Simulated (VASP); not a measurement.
# CaO (Fm-3m) in VASP: settings compared

The runs below take CaO through single point, with r2SCAN, PBE-based screened hybrid with 35 % exact exchange.

All numbers are computed with VASP 6.6.1; they aren't measurements. Logs are shortened: lines on timing, memory, paths and dates and some standing lists are left out, and cuts for length are marked.

## 1. The cell of the first run

It takes space group Fm-3m (No. 225, cubic). Conventional cell: a = 4.795 Å, b = 4.795 Å, c = 4.795 Å, α = 90.00°, β = 90.00°, γ = 90.00°. Within 3.2 Å of Ca (site symmetry m-3m) lie 6 O at 2.40 Å. Within 3.2 Å of O (site symmetry m-3m) lie 6 Ca at 2.40 Å.

## 2. Single point, r2SCAN

Contents of POSCAR:

```
CaO
1.0
    0.0000000000      2.3975501188      2.3975501188
    2.3975501188      0.0000000000      2.3975501188
    2.3975501188      2.3975501188      0.0000000000
Ca O
1 1
Direct
    0.0000000000      0.0000000000      0.0000000000
    0.5000000000      0.5000000000      0.5000000000
```

Contents of INCAR.step1:

```
SYSTEM = CaO
  PREC = Accurate
  ENCUT = 660
  ISMEAR = 0
  SIGMA = 0.01
  LREAL = .False.
  LASPH = .True.
  NELM = 120
  NBANDS = 15
  ISYM = 0
  GGA = PE
  ALGO = Normal
  EDIFF = 1E-5
  LWAVE = .True.
  LCHARG = .False.
  GGA_COMPAT = .False.
```

Contents of INCAR.step2:

```
SYSTEM = CaO
  PREC = Accurate
  ENCUT = 660
  EDIFF = 1E-6
  ISMEAR = 0
  SIGMA = 0.01
  LREAL = .False.
  LASPH = .True.
  NELM = 120
  ALGO = Normal
  ISIF = 2
  LWAVE = .False.
  LCHARG = .True.
  METAGGA = R2SCAN
  LMIXTAU = .True.
  LELF = .True.
  LVHAR = .True.
  NBANDS = 15
  ISYM = 0
  ISTART = 1
  GGA_COMPAT = .False.
```

Contents of KPOINTS:

```
Automatic mesh
0
Gamma
  6 6 6
  0 0 0.5
```

Potentials or basis: VASP PAW PBE potentials, release 64 (Ca_sv, O).

Run with:

```bash
$ cat potpaw_PBE.64/Ca_sv/POTCAR potpaw_PBE.64/O/POTCAR > POTCAR
$ cp INCAR.step1 INCAR
$ mpirun -np 1 vasp_std > vasp.out
$ cp INCAR.step2 INCAR
$ mpirun -np 1 vasp_std > vasp.out
```

OUTCAR:

```text
SYSTEM = CaO
   PREC = Accurate
   ENCUT = 660
   EDIFF = 1E-6
   ISMEAR = 0
   LREAL = .False.
   LASPH = .True.
   NELM = 120
   ISIF = 2
   METAGGA = R2SCAN
   ISYM = 0
   ISTART = 1

 ion  position               nearest neighbor table
   1  0.000  0.000  0.000-   2 2.40   2 2.40   2 2.40   2 2.40   2 2.40   2 2.40
   2  0.500  0.500  0.500-   1 2.40   1 2.40   1 2.40   1 2.40   1 2.40   1 2.40

IMPORTANT INFORMATION: All symmetrisations will be switched off!
NOSYMM: (Re-)initialisation of all symmetry stuff for point group C_1.

----------------------------------------------------------------------------------------

                                     Primitive cell

  volume of cell :      27.5634

  direct lattice vectors                    reciprocal lattice vectors
     0.000000000  2.397550119  2.397550119    -0.208546214  0.208546214  0.208546214
     2.397550119  0.000000000  2.397550119     0.208546214 -0.208546214  0.208546214
     2.397550119  2.397550119  0.000000000     0.208546214  0.208546214 -0.208546214

  length of vectors
     3.390647894  3.390647894  3.390647894     0.361212638  0.361212638  0.361212638

  position of ions in fractional coordinates (direct lattice)
     0.000000000  0.000000000  0.000000000
     0.500000000  0.500000000  0.500000000

  ion indices of the primitive-cell ions
   primitive index   ion index
                 1           1
                 2           2

----------------------------------------------------------------------------------------

 KPOINTS: Automatic mesh

Automatic generation of k-mesh.
 Grid dimensions read from file:
 generate k-points for:    6    6    6

 Generating k-lattice:

  Cartesian coordinates                     Fractional coordinates (reciprocal lattice)
    -0.034757702  0.034757702  0.034757702     0.166666667  0.000000000  0.000000000
     0.034757702 -0.034757702  0.034757702     0.000000000  0.166666667  0.000000000
     0.034757702  0.034757702 -0.034757702     0.000000000  0.000000000  0.166666667

  Length of vectors
     0.060202106  0.060202106  0.060202106

  Shift w.r.t. Gamma in fractional coordinates (k-lattice)
     0.000000000  0.000000000  0.500000000

 Subroutine IBZKPT returns following result:
 ===========================================

 Found    432 irreducible k-points:

 Following reciprocal coordinates:
            Coordinates               Weight
  0.000000  0.000000  0.083333      2.000000
  0.083333  0.000000  0.000000      2.000000
  0.000000  0.083333  0.000000      2.000000
  0.083333  0.083333  0.083333      2.000000
  0.166667  0.000000  0.083333      2.000000
  0.083333  0.166667  0.000000      2.000000
[... 16 lines left out ...]
 -0.250000 -0.333333 -0.333333      2.000000
  0.083333  0.083333 -0.250000      2.000000
 [... further k-points ...]
   k-points           NKPTS =    432   k-points in BZ     NKDIM =    432   number of bands    NBANDS=     15
   number of dos      NEDOS =    301   number of ions     NIONS =      2
   total plane-waves  NPLWV =  21952
   dimension x,y,z NGX =    28 NGY =   28 NGZ =   28
   dimension x,y,z NGXF=    56 NGYF=   56 NGZF=   56
   ions per type =               1   1
   NGX,Y,Z   is equivalent  to a cutoff of  13.73, 13.73, 13.73 a.u.
   NGXF,Y,Z  is equivalent  to a cutoff of  27.46, 27.46, 27.46 a.u.
 SYSTEM =  CaO
   PREC   = accura    normal or accurate (medium, high low for compatibility)
   ISTART =      1    job   : 0-new  1-cont  2-samecut
   ICHARG =      0    charge: 1-file 2-atom 10-const
   ISPIN  =      1    spin polarized calculation?
   LNONCOLLINEAR =      F non collinear calculations
   LSORBIT =      F    spin-orbit coupling
   LASPH  =      T    aspherical Exc in radial PAW
   ENCUT  =  660.0 eV  48.51 Ry    6.96 a.u.   7.10  7.10  7.10*2*pi/ulx,y,z
   NELM   =    120;   NELMIN=  2; NELMDL=  0     # of ELM steps
   EDIFF  = 0.1E-05   stopping-criterion for ELM
   LREAL  =      F    real-space projection
   EDIFFG = 0.1E-04   stopping-criterion for IOM
   NSW    =      0    number of steps for IOM
   IBRION =     -1    ionic relax: 0-MD 1-quasi-New 2-CG
   NFREE  =      0    steps in history (QN), initial steepest desc. (CG)
   ISIF   =      2    stress and relaxation
   ISYM   =      0    0-nonsym 1-usesym 2-fastsym
   POTIM  = 0.5000    time-step for ionic-motion
   TEBEG  =    0.0;   TEEND  =   0.0 temperature during run
   PSTRESS=    0.0 pullay stress
   NELECT =      16.0000    total number of electrons
   NUPDOWN=      -1.0000    fix difference up-down
   EMIN   =  10.00;   EMAX   =-10.00  energy-range for DOS
   EFERMI =   0.00;   METHOD = LEGACY
   ISMEAR =     0;   SIGMA  =   0.01  broadening in eV -4-tet -1-fermi 0-gaus
   EFERMI_NEDOS =   21; number of points for ismear=-14 and -15
   IALGO  =     38    algorithm
   IMIX   =      4    mixing-type and parameters
     AMIX     =   0.40;   BMIX     =  1.00
     AMIX_MAG =   1.60;   BMIX_MAG =  1.00
  volume/ion in A,a.u.               =      13.78        93.00
  Fermi-wavevector in a.u.,A,eV,Ry     =   1.365643  2.580691 25.374598  1.864980
  Thomas-Fermi vector in A             =   2.491853
   LORBIT       =      0    0 simple, 1 ext, 2 COOP (PROOUT), +10 PAW based schemes
   METAGGA = R2SCAN    functional components
   LHFCALC =     F    Hartree Fock is set to
   AEXX    =    0.0000 exact exchange contribution
   IVDW    =     0    specifies the selected vdW correction
   LEPSILON=     F    determine dielectric tensor
   LRPA    =     F    only Hartree local field effects (RPA)
 non-spin polarized calculation
 Gauss-broadening in eV      SIGMA  =   0.01
  energy-cutoff  :      660.00
  volume of cell :       27.56
 maximum number of plane-waves:      1069
   NGX = 15   NGY = 15   NGZ = 15

 number of electron      15.9999997 magnetization

 Free energy of the ion-electron system (eV)
  ---------------------------------------------------
  ext. energy  EPLUGINS =         0.00000000
  ---------------------------------------------------
  free energy    TOTEN  =       -19.45857263 eV

  energy without entropy =      -19.45857263  energy(sigma->0) =      -19.45857263

 E-fermi :   2.0445     XC(G=0): -11.1111

 val. band max:        1.9542503151   @ k =   0.0833   0.0833   0.0833
 cond. band min:       6.4764684431   @ k =   0.4167   0.4167  -0.0833
 fundamental gap:      4.5222181280
 Fermi energy:         2.0444508036

 k-point     1 :       0.0000    0.0000    0.0833
  band No.  band energies     occupation
      1     -36.9654      2.00000
      2     -16.9792      2.00000
      3     -16.8628      2.00000
      4     -16.8628      2.00000
      5     -14.3106      2.00000
      6       1.8047      2.00000
      7       1.9542      2.00000
      8       1.9543      2.00000
      9       7.8643      0.00000
     10       8.8960      0.00000
     11       9.0487      0.00000
     12       9.0487      0.00000
     13      10.7057      0.00000
     14      10.7057      0.00000
     15      18.1739      0.00000

 k-point     2 :       0.0833    0.0000    0.0000
  band No.  band energies     occupation
      1     -36.9654      2.00000
      2     -16.9792      2.00000
      3     -16.8628      2.00000
      4     -16.8628      2.00000
      5     -14.3106      2.00000
      6       1.8047      2.00000
      7       1.9542      2.00000
      8       1.9543      2.00000
      9       7.8643      0.00000
     10       8.8960      0.00000
     11       9.0487      0.00000
     12       9.0487      0.00000
     13      10.7057      0.00000
     14      10.7057      0.00000
     15      18.1739      0.00000

 k-point     3 :       0.0000    0.0833    0.0000
  band No.  band energies     occupation
      1     -36.9654      2.00000
      2     -16.9792      2.00000
      3     -16.8628      2.00000
      4     -16.8628      2.00000
      5     -14.3106      2.00000
      6       1.8047      2.00000
      7       1.9542      2.00000
      8       1.9543      2.00000
      9       7.8643      0.00000
     10       8.8960      0.00000
     11       9.0487      0.00000
     12       9.0487      0.00000
     13      10.7057      0.00000
     14      10.7057      0.00000
     15      18.1739      0.00000

 k-point     4 :       0.0833    0.0833    0.0833
  band No.  band energies     occupation
      1     -36.9654      2.00000
      2     -16.9792      2.00000
      3     -16.8628      2.00000
      4     -16.8628      2.00000
      5     -14.3106      2.00000
      6       1.8047      2.00000
      7       1.9543      2.00000
      8       1.9543      2.00000
      9       7.8643      0.00000
     10       8.8960      0.00000
     11       9.0487      0.00000
     12       9.0487      0.00000
     13      10.7057      0.00000
     14      10.7057      0.00000
     15      18.1739      0.00000
[... 307 lines left out ...]
 k-point    22 :       0.3333    0.0833    0.0000
  band No.  band energies     occupation
      1     -36.8983      2.00000
      2     -17.7546      2.00000
      3     -16.9219      2.00000
      4     -16.9053      2.00000
      5     -13.4979      2.00000
      6       0.1315      2.00000
      7       1.1445      2.00000
      8       1.3004      2.00000
      9       8.7880      0.00000
     10      10.1840      0.00000
     11      10.5307      0.00000
     12      10.6272      0.00000
     13      12.0255      0.00000
     14      12.6932      0.00000
     15      18.5761      0.00000

 k-point    23 :      -0.2500   -0.3333   -0.3333
  band No.  band energies     occupation
      1     -36.8983      2.00000
      2     -17.7546      2.00000
      3     -16.9219      2.00000
      4     -16.9053      2.00000
      5     -13.4979      2.00000
      6       0.1315      2.00000
      7       1.1445      2.00000
      8       1.3004      2.00000
      9       8.7880      0.00000
     10      10.1840      0.00000
     11      10.5307      0.00000
     12      10.6272      0.00000
     13      12.0255      0.00000
     14      12.6932      0.00000
     15      18.5761      0.00000

 k-point    24 :       0.0833    0.0833   -0.2500
  band No.  band energies     occupation
      1     -36.8983      2.00000
      2     -17.7546      2.00000
      3     -16.9219      2.00000
      4     -16.9053      2.00000
      5     -13.4979      2.00000
      6       0.1315      2.00000
      7       1.1445      2.00000
      8       1.3004      2.00000
      9       8.7880      0.00000
     10      10.1840      0.00000
     11      10.5307      0.00000
     12      10.6272      0.00000
     13      12.0255      0.00000
     14      12.6932      0.00000
     15      18.5761      0.00000

 [... further k-points ...]

------------------------ aborting loop because EDIFF is reached ----------------------------------------

  FORCE on cell =-STRESS in cart. coord.  units (eV):
  Direction    XX          YY          ZZ          XY          YZ          ZX
  --------------------------------------------------------------------------------------
  -------------------------------------------------------------------------------------
  Total        0.1508805      0.1508806      0.1508813      0.0000086      0.0000082      0.0000082
  in kB        8.7702251      8.7702258      8.7702687      0.0004983      0.0004777      0.0004773
  external PRESSURE =       8.7702398 kB  Pullay stress =       0.0000000 kB

 VOLUME and BASIS-vectors are now :
 -----------------------------------------------------------------------------
  energy-cutoff  :      660.00
  volume of cell :       27.56
      direct lattice vectors                 reciprocal lattice vectors
     0.000000000  2.397550119  2.397550119    -0.208546214  0.208546214  0.208546214
     2.397550119  0.000000000  2.397550119     0.208546214 -0.208546214  0.208546214
     2.397550119  2.397550119  0.000000000     0.208546214  0.208546214 -0.208546214

 POSITION                                       TOTAL-FORCE (eV/Angst)
 -----------------------------------------------------------------------------------
      0.00000      0.00000      0.00000         0.000000     -0.000000      0.000000
      2.39755      2.39755      2.39755        -0.000000      0.000000     -0.000000
 -----------------------------------------------------------------------------------
    total drift:                                0.000000     -0.000000      0.000000

  FREE ENERGIE OF THE ION-ELECTRON SYSTEM (eV)
  ---------------------------------------------------
  free  energy   TOTEN  =       -19.4585726280 eV

  energy  without entropy=      -19.4585726280  energy(sigma->0) =      -19.45857263
```

Wall time 13 min (1 thread of Intel Xeon 8481C, shared host); peak memory 0.37 GiB.

What came out:

- Free energy: -19.4586 eV
- Pressure: 0.9 GPa
- Band gap on the k mesh: 4.52 eV (least direct gap 4.86 eV)

Caveat: the PAW data sets were made with another functional, which shifts forces and pressure a little; a shifted mesh leaves out Γ, where band edges can lie. A k mesh can miss the band edges.

(Part 1 of 2 ends here.)
